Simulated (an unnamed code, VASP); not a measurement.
**One calculation of CuI, two programs**

```
Cu I
1.0
     4.01848    0.00000    0.00000
     0.00000    4.01848    0.00000
     0.00000    0.00000    6.23120
Cu I
2 2
Direct
  0.50000 0.50000 0.00000
  0.00000 0.00000 0.00000
  0.50000 0.00000 0.27613
  0.00000 0.50000 0.72387
```

Alike in both runs: task relaxation of cell and atoms; functional PBE; dispersion D3(BJ); k mesh 8 × 8 × 6; occupations gaussian, width 0.02 eV; no spin polarisation.

|  | VASP | unnamed code |
| --- | --- | --- |
| version | VASP 6.6.1 | unnamed code |
| potentials or method | VASP PAW PBE potentials, release 64 (Cu, I) | scalar-relativistic, plane waves, PAW |
| plane-wave cutoff (eV) | 600 | 420 |
| valence electrons in the cell | 36 | 72 |

|  | VASP | unnamed code | unnamed code less VASP |
| --- | --- | --- | --- |
| gap on the k mesh at the Fermi level, each at its own relaxed structure (eV) | 1.54 | 1.53 | -0.009 |
| relaxed volume (Å³/atom) | 25.19 | 25.16 | -0.031 |
| relaxed length of the cell vector where the two differ most in proportion (Å) | 4.020 | 4.018 | -0.0018 |

VASP's potentials hold 36 valence electrons a cell and the unnamed code's 72, so a difference there can come from the potentials and not from the codes.

Neither program's run includes spin-orbit coupling.

Time and hardware:

|  | VASP | unnamed code |
| --- | --- | --- |
| wall time | not given | 75 s |
| run on | 1 core | 1 thread |
| processor | Intel Xeon 6975P-C (Granite Rapids) | Arm Neoverse N1 |
| launch command | `mpirun -np 1 vasp_std > vasp.out` | `dft run input.yaml --threads 1 --pin off --max-ram 2560MiB --backend cpu --events-out ev --progress --plain --runs-dir out` |

Each run was timed once on a host shared with other jobs, which can slow it. The unnamed code's time covers its whole relaxation, of 2 steps. The unnamed code was a development build.
